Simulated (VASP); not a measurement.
# PbCl4 (Pb(Cl)4) in VASP: single point with PBE

Aim: the single point of PbCl4 (Pb(Cl)4) with PBE.

Program: VASP 6.6.1. These are calculated values, not measurements. Logs are shortened: lines on timing, memory, paths and dates and some standing lists are left out, and cuts for length are marked.

## 1. The cell of the first run

The cell holds a molecule in a box, 5 atoms: a = 12.980 Å, b = 11.890 Å, c = 12.980 Å, α = 90.00°, β = 90.00°, γ = 90.00°.

## 2. Single point, PBE

File INCAR:

```
SYSTEM = PbCl4
  PREC = Accurate
  ENCUT = 520
  EDIFF = 1E-6
  ISMEAR = 0
  SIGMA = 0.01
  LREAL = .FALSE.
  LASPH = .TRUE.
  NELM = 60
  ALGO = Normal
  ISIF = 2
  LWAVE = .FALSE.
  LCHARG = .FALSE.
  GGA = PE
  NBANDS = 29
```

File KPOINTS:

```
regular mesh
0
G
  1 1 1
  0 0 0
```

File POSCAR:

```
PbCl4
1.0
   12.9800000000      0.0000000000      0.0000000000
    0.0000000000     11.8900000000      0.0000000000
    0.0000000000      0.0000000000     12.9800000000
Pb Cl
1 4
Direct
    0.4977542400      0.4984600500      0.5000161800
    0.4954684100      0.3784693000      0.6533459200
    0.4954684100      0.3784693000      0.3466872100
    0.6533875200      0.6148662700      0.5000161800
    0.3466872100      0.6218284300      0.5000161800
```

Potentials or basis: VASP PAW PBE potentials, release 64 (Pb_d, Cl).

The run is started by

```bash
cat potpaw_PBE.64/Pb_d/POTCAR potpaw_PBE.64/Cl/POTCAR > POTCAR
mpirun -np 1 vasp_gam > vasp.out
```

OUTCAR:

```text
SYSTEM = PbCl4
   PREC = Accurate
   ENCUT = 520
   EDIFF = 1E-6
   ISMEAR = 0
   LREAL = .FALSE.
   LASPH = .TRUE.
   NELM = 60
   ISIF = 2
   GGA = PE

 ion  position               nearest neighbor table
   1  0.498  0.498  0.500-   4 2.45   5 2.45   3 2.45   2 2.45
   2  0.495  0.378  0.653-   1 2.45
   3  0.495  0.378  0.347-   1 2.45
   4  0.653  0.615  0.500-   1 2.45
   5  0.347  0.622  0.500-   1 2.45

  LATTYP: Found a simple tetragonal cell.
 ALAT       =    12.9800000000
 C/A-ratio  =     0.9160246533

  Lattice vectors:

 A1 = ( -12.9800000000,   0.0000000000,   0.0000000000)
 A2 = (   0.0000000000,   0.0000000000,  12.9800000000)
 A3 = (   0.0000000000,  11.8900000000,   0.0000000000)

Analysis of symmetry for initial positions (statically):
=====================================================================
 Subroutine PRICEL returns:
 Original cell was already a primitive cell.

 Routine SETGRP: Setting up the symmetry group for a
 simple tetragonal supercell.

 Subroutine GETGRP returns: Found  2 space group operations
 (whereof  1 operations were pure point group operations)
 out of a pool of 16 trial point group operations.

The static configuration has the point symmetry C_1 .
 The point group associated with its full space group is C_1h.

Analysis of symmetry for dynamics (positions and initial velocities):
=====================================================================
 Subroutine PRICEL returns:
 Original cell was already a primitive cell.

 Routine SETGRP: Setting up the symmetry group for a
 simple tetragonal supercell.

 Subroutine GETGRP returns: Found  2 space group operations
 (whereof  1 operations were pure point group operations)
 out of a pool of 16 trial point group operations.

The dynamic configuration has the point symmetry C_1 .
 The point group associated with its full space group is C_1h.

 Subroutine INISYM returns: Found  2 space group operations
 (whereof  1 operations are pure point group operations),
 and found     1 'primitive' translations

----------------------------------------------------------------------------------------

                                     Primitive cell

  volume of cell :    2003.2320

  direct lattice vectors                    reciprocal lattice vectors
    12.980000000  0.000000000  0.000000000     0.077041602  0.000000000  0.000000000
     0.000000000 11.890000000  0.000000000     0.000000000  0.084104289  0.000000000
     0.000000000  0.000000000 12.980000000     0.000000000  0.000000000  0.077041602

  length of vectors
    12.980000000 11.890000000 12.980000000     0.077041602  0.084104289  0.077041602

  position of ions in fractional coordinates (direct lattice)
     0.497754240  0.498460050  0.500016180
     0.495468410  0.378469300  0.653345920
     0.495468410  0.378469300  0.346687210
     0.653387520  0.614866270  0.500016180
     0.346687210  0.621828430  0.500016180

  ion indices of the primitive-cell ions
   primitive index   ion index
                 1           1
                 2           2
                 3           3
                 4           4
                 5           5

----------------------------------------------------------------------------------------

 KPOINTS: regular mesh

Automatic generation of k-mesh.
 Grid dimensions read from file:
 generate k-points for:    1    1    1

 Generating k-lattice:

  Cartesian coordinates                     Fractional coordinates (reciprocal lattice)
     0.077041602  0.000000000  0.000000000     1.000000000  0.000000000  0.000000000
     0.000000000  0.084104289  0.000000000     0.000000000  1.000000000  0.000000000
     0.000000000  0.000000000  0.077041602     0.000000000  0.000000000  1.000000000

  Length of vectors
     0.077041602  0.084104289  0.077041602

  Shift w.r.t. Gamma in fractional coordinates (k-lattice)
     0.000000000  0.000000000  0.000000000

 Subroutine IBZKPT returns following result:
 ===========================================

 Found      1 irreducible k-points:

 Following reciprocal coordinates:
            Coordinates               Weight
  0.000000  0.000000  0.000000      1.000000
   k-points           NKPTS =      1   k-points in BZ     NKDIM =      1   number of bands    NBANDS=     29
   number of dos      NEDOS =    301   number of ions     NIONS =      5
   total plane-waves  NPLWV = 864360
   dimension x,y,z NGX =    98 NGY =   90 NGZ =   98
   dimension x,y,z NGXF=   196 NGYF=  180 NGZF=  196
   ions per type =               1   4
   NGX,Y,Z   is equivalent  to a cutoff of  12.55, 12.58, 12.55 a.u.
   NGXF,Y,Z  is equivalent  to a cutoff of  25.10, 25.17, 25.10 a.u.
 SYSTEM =  PbCl4
   PREC   = accura    normal or accurate (medium, high low for compatibility)
   ISTART =      0    job   : 0-new  1-cont  2-samecut
   ICHARG =      2    charge: 1-file 2-atom 10-const
   ISPIN  =      1    spin polarized calculation?
   LNONCOLLINEAR =      F non collinear calculations
   LSORBIT =      F    spin-orbit coupling
   LASPH  =      T    aspherical Exc in radial PAW
   ENCUT  =  520.0 eV  38.22 Ry    6.18 a.u.  24.13 22.11 24.13*2*pi/ulx,y,z
   NELM   =     60;   NELMIN=  2; NELMDL= -5     # of ELM steps
   EDIFF  = 0.1E-05   stopping-criterion for ELM
   LREAL  =      F    real-space projection
   EDIFFG = 0.1E-04   stopping-criterion for IOM
   NSW    =      0    number of steps for IOM
   IBRION =     -1    ionic relax: 0-MD 1-quasi-New 2-CG
   NFREE  =      0    steps in history (QN), initial steepest desc. (CG)
   ISIF   =      2    stress and relaxation
   ISYM   =      2    0-nonsym 1-usesym 2-fastsym
   POTIM  = 0.5000    time-step for ionic-motion
   TEBEG  =    0.0;   TEEND  =   0.0 temperature during run
   PSTRESS=    0.0 pullay stress
   NELECT =      42.0000    total number of electrons
   NUPDOWN=      -1.0000    fix difference up-down
   EMIN   =  10.00;   EMAX   =-10.00  energy-range for DOS
   EFERMI =   0.00;   METHOD = LEGACY
   ISMEAR =     0;   SIGMA  =   0.01  broadening in eV -4-tet -1-fermi 0-gaus
   EFERMI_NEDOS =   21; number of points for ismear=-14 and -15
   IALGO  =     38    algorithm
   IMIX   =      4    mixing-type and parameters
     AMIX     =   0.40;   BMIX     =  1.00
     AMIX_MAG =   1.60;   BMIX_MAG =  1.00
  volume/ion in A,a.u.               =     400.65      2703.70
  Fermi-wavevector in a.u.,A,eV,Ry     =   0.451420  0.853060  2.772596  0.203780
  Thomas-Fermi vector in A             =   1.432664
   LORBIT       =      0    0 simple, 1 ext, 2 COOP (PROOUT), +10 PAW based schemes
   GGA     = PE    functional components
   LHFCALC =     F    Hartree Fock is set to
   AEXX    =    0.0000 exact exchange contribution
   IVDW    =     0    specifies the selected vdW correction
   LEPSILON=     F    determine dielectric tensor
   LRPA    =     F    only Hartree local field effects (RPA)
 non-spin polarized calculation
 Gauss-broadening in eV      SIGMA  =   0.01
  energy-cutoff  :      520.00
  volume of cell :     2003.23
 maximum number of plane-waves:     26977
 NGX is ok and might be reduce to    98
   NGX = 49   NGY = 45   NGZ = 49

 number of electron      41.9999988 magnetization

 Free energy of the ion-electron system (eV)
  ---------------------------------------------------
  ext. energy  EPLUGINS =         0.00000000
  ---------------------------------------------------
  free energy    TOTEN  =       -13.91650957 eV

  energy without entropy =      -13.91650957  energy(sigma->0) =      -13.91650957

 E-fermi :  -7.6721     XC(G=0):  -1.0848

 val. band max:       -7.7482398315   @ k =   0.0000   0.0000   0.0000
 cond. band min:      -5.4722888256   @ k =   0.0000   0.0000   0.0000
 fundamental gap:      2.2759510059
 Fermi energy:        -7.6721418268

 k-point     1 :       0.0000    0.0000    0.0000
  band No.  band energies     occupation
      1     -23.2541      2.00000
      2     -23.2540      2.00000
      3     -23.2491      2.00000
      4     -22.9316      2.00000
      5     -22.9285      2.00000
      6     -20.7792      2.00000
[... 21 lines left out ...]
     28       0.9302      0.00000
     29       0.9446      0.00000

------------------------ aborting loop because EDIFF is reached ----------------------------------------

  FORCE on cell =-STRESS in cart. coord.  units (eV):
  Direction    XX          YY          ZZ          XY          YZ          ZX
  --------------------------------------------------------------------------------------
  -------------------------------------------------------------------------------------
  Total       -1.2208782     -1.3198848     -1.2192949     -0.0020374      0.0000000      0.0000000
  in kB       -0.9764537     -1.0556389     -0.9751874     -0.0016295      0.0000000      0.0000000
  external PRESSURE =      -1.0024267 kB  Pullay stress =       0.0000000 kB

 VOLUME and BASIS-vectors are now :
 -----------------------------------------------------------------------------
  energy-cutoff  :      520.00
  volume of cell :     2003.23
      direct lattice vectors                 reciprocal lattice vectors
    12.980000000  0.000000000  0.000000000     0.077041602  0.000000000  0.000000000
     0.000000000 11.890000000  0.000000000     0.000000000  0.084104289  0.000000000
     0.000000000  0.000000000 12.980000000     0.000000000  0.000000000  0.077041602

 POSITION                                       TOTAL-FORCE (eV/Angst)
 -----------------------------------------------------------------------------------
      6.46085      5.92669      6.49021        -0.000130     -0.003108      0.000000
      6.43118      4.50000      8.48043         0.004669      0.221925     -0.291397
      6.43118      4.50000      4.50000         0.004669      0.221925      0.291397
      8.48097      7.31076      6.49021        -0.295867     -0.214388      0.000000
      4.50000      7.39354      6.49021         0.286659     -0.226354      0.000000
 -----------------------------------------------------------------------------------
    total drift:                                0.000459     -0.000030     -0.009889

  FREE ENERGIE OF THE ION-ELECTRON SYSTEM (eV)
  ---------------------------------------------------
  free  energy   TOTEN  =       -13.9165095727 eV

  energy  without entropy=      -13.9165095727  energy(sigma->0) =      -13.91650957
```

Run time: 2.8 min. Hardware: 1 thread of Intel Xeon Platinum 8488C (Sapphire Rapids), shared host; peak memory 1.3 GiB.

What came out:

* Free energy: -13.9165 eV
* Largest force: 0.366 eV/Å
* Gap between the frontier levels: 2.28 eV

Forces on the atoms (eV/Å):
```
Pb   0.000 -0.003  0.000
Cl   0.005  0.222 -0.291
Cl   0.005  0.222  0.291
Cl  -0.296 -0.214  0.000
Cl   0.287 -0.226  0.000
```

Caveat: spin-orbit coupling is left out, which moves the levels of the heavy elements.
